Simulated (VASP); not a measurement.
Wanted: the native input for a VASP 6.6.1 run.

- Task: single point
- Functional: LDA
- Potentials or basis: VASP PAW LDA potentials, release 64 (Hf_pv, Pb_d, O)
- Cutoff: 600 eV
- k mesh: 2 × 2 × 2
- Occupations: gaussian, width 0.01 eV
- Spin: no spin polarisation
- Dipole correction: no
- Further INCAR settings: ALGO = Normal; EDIFF = 1e-06; NBANDS = 29

The structure of HfPbO3 lies in POSCAR:

```
HfPbO3
1.0
    4.1554810000      0.0000000000      0.0000000000
    0.0000000000      4.1554810000      0.0000000000
    0.0000000000      0.0000000000      4.1554810000
Hf Pb O
1 1 3
Direct
    0.5000000000      0.5000000000      0.5000000000
    0.0000000000      0.0000000000      0.0000000000
    0.0000000000      0.5000000000      0.5000000000
    0.5000000000      0.0000000000      0.5000000000
    0.5000000000      0.5000000000      0.0000000000
```

One way to write it, as run:

INCAR

```
PREC = Accurate
ENCUT = 600
EDIFF = 1E-6
ISMEAR = 0
SIGMA = 0.01
LREAL = F
LASPH = T
NELM = 120
ALGO = Normal
ISIF = 2
LWAVE = F
LCHARG = F
GGA = CA
NBANDS = 29
GGA_COMPAT = F
```

KPOINTS

```
regular mesh
0
Gamma
  2 2 2
```

Potentials or basis: VASP PAW LDA potentials, release 64 (Hf_pv, Pb_d, O).

Run with:

```console
$ cat potpaw_LDA.64/Hf_pv/POTCAR potpaw_LDA.64/Pb_d/POTCAR potpaw_LDA.64/O/POTCAR > POTCAR
$ mpirun -np 1 vasp_std > vasp.out
```

It gave:

```yaml
Pressure: -8.0 GPa
Band_gap_on_the_k_mesh: 2.20 eV (least direct gap 2.28 eV)
```

Caveat: the k points lie up to 0.76 Å⁻¹ apart; spin-orbit coupling is left out, which moves the levels of the heavy elements.

Run time: 19 s on 1 thread of Intel Xeon 8481C, with other jobs on the host, peak memory 0.17 GiB.
